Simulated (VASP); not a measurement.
Set up this calculation in VASP 6.6.1, as the native input.

```yaml
Task: single point
Functional: LDA
Potentials_or_basis: VASP PAW LDA potentials, release 64 (Ta_pv)
Cutoff: 520 eV
k_mesh: 16 × 16 × 16
Occupations: fermi-dirac, width 0.08 eV
Spin: no spin polarisation
Dipole_correction: no
Further_INCAR_settings: ALGO = Normal; EDIFF = 1e-06; NBANDS = 18
```

The structure of Ta lies in POSCAR:

```
Ta
1.0
   -2.4957534489      2.4957534489      1.3436318329
    2.4957534489     -2.4957534489      1.3436318329
    2.4957534489      2.4957534489     -1.3436318329
Ta
2
Direct
   -0.3750000000     -0.1250000000     -0.2500000000
    0.3750000000      0.1250000000      0.2500000000
```

These files were run (other wordings do the same):

INCAR

```
SYSTEM = Ta
PREC = Accurate ; ENCUT = 520
EDIFF = 1E-6 ; ISMEAR = -1
SIGMA = 0.08 ; LREAL = .False.
LASPH = .True. ; NELM = 100
ALGO = Normal ; ISIF = 2
LWAVE = .False. ; LCHARG = .False.
GGA = CA ; NBANDS = 18
```

KPOINTS

```
Automatic mesh
0
Gamma
  16 16 16
  0 0 0
```

Potentials or basis: VASP PAW LDA potentials, release 64 (Ta_pv).

Command:

```sh
$ cat potpaw_LDA.64/Ta_pv/POTCAR > POTCAR
$ mpirun -np 1 vasp_std > vasp.out
```

It gave:

The pressure is 22.1 GPa and the band gap on the k mesh is zero (bands 11 and 12 overlap by 1.73 eV).

Caveat: the cell stands under pressure; spin-orbit coupling is left out, which moves the levels of the heavy elements.

Wall time 78 s on 1 thread of Intel(R) Xeon(R) 6975P-C (Granite Rapids), on a shared host, peak memory 0.27 GiB.
